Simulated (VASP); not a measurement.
Ge3PdRu:

```
Ge Ru Pd
1.0
     4.40810    0.00000    0.00000
     0.00000    4.40810    0.00000
     0.00000    0.00000    5.35303
Ge Ru Pd
3 1 1
Direct
  0.00000 0.00000 0.50000
  0.00000 0.50000 0.00000
  0.50000 0.00000 0.00000
  0.00000 0.00000 0.00000
  0.50000 0.50000 0.00000
```

The cell was generated, and may not be a known phase.

| Item | Value |
| --- | --- |
| Program | VASP 6.6.1 |
| Task | relaxation of cell and atoms |
| Functional | PBE |
| Potentials or basis | VASP PAW PBE potentials, release 64 (Ge_d, Ru_pv, Pd) |
| Cutoff | 600 eV |
| k mesh | 4 × 4 × 4 |
| Occupations | gaussian, width 0.1 eV |
| Spin | no spin polarisation |

At the start: pressure 32.6 GPa; volume 20.80 Å³/atom.

Where does the relaxation end?

Over 10 steps the energy falls by 770.6 meV/atom and the volume is 23.48 Å³/atom (+12.9 %); space group P4/mmm (No. 123, to 0.1 Å) before and after.

Step by step:
```csv
step,energy change (eV),largest force (eV/Å),pressure (GPa),volume (Å³)
1,0.0000,0.0000,32.62,104.02
2,-0.1530,0.0000,-12.50,176.27
3,-3.3461,0.0000,-5.39,132.41
4,-3.3676,0.0000,-4.28,130.55
5,-3.3706,0.0000,-3.64,129.51
6,-3.7935,0.0000,-2.14,121.85
7,-3.8492,0.0000,-0.81,118.72
8,-3.8493,0.0000,-0.80,118.50
9,-3.8507,0.0000,0.72,116.55
10,-3.8531,0.0000,0.03,117.41
```

Final structure:
```xyz
5
Lattice="4.9612 0.0000 0.0000 0.0000 4.9612 0.0000 0.0000 0.0000 4.7702" Properties=species:S:1:pos:R:3 pbc="T T T"
Ge    4.9612    0.0000    2.3851
Ge    0.0000    2.4806    0.0000
Ge    2.4806    0.0000    4.7702
Ru    4.9612    0.0000    0.0000
Pd    2.4806    2.4806    0.0000
```

The PBE cell relaxation behind this (5 atoms in its input) took 11 min of wall time on one MPI rank of Intel Xeon Platinum 8259CL (Skylake/Cascade Lake). The command was `mpirun -np 1 vasp_std > vasp.out`. The host was shared, so the time is rough.
